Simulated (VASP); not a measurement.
CaF2, 3 atoms in the cell. It takes space group P4/mmm (No. 123, tetragonal). The conventional cell has a = 3.750 Å, b = 3.750 Å, c = 3.023 Å, α = 90.00°, β = 90.00°, γ = 90.00°. Ca (site symmetry 4/mmm) has 8 F at 2.41 Å and 2 Ca at 3.02 Å within 3.2 Å. F (site symmetry mmm) has 4 Ca at 2.41 Å and 6 F at 2.65 to 3.02 Å within 3.2 Å. 

```yaml
Program: VASP 6.6.1
Task: single point
Functional: PBE
Potentials_or_basis: VASP PAW PBE potentials, release 64 (Ca_sv, F)
Cutoff: 600 eV
k_mesh: 2 × 2 × 2
Occupations: gaussian, width 0.1 eV
Spin: no spin polarisation
Dipole_correction: no
Further_INCAR_settings: ALGO = Normal; EDIFF = 1e-06; NBANDS = 19
```

Potentials or basis: VASP PAW PBE potentials, release 64 (Ca_sv, F).

The run is started by

```sh
$ cat potpaw_PBE.64/Ca_sv/POTCAR potpaw_PBE.64/F/POTCAR > POTCAR
$ mpirun -np 1 vasp_std > vasp.out
```

Hardware: 1 thread of Intel Xeon 8259CL (shared host).

**Question.** Estimate the wall time of this run.

**Answer.** It took 8.7 s on 1 thread of Intel Xeon 8259CL, on a shared host, peak memory 0.15 GiB. Counts: scf iterations 13, k points 6.
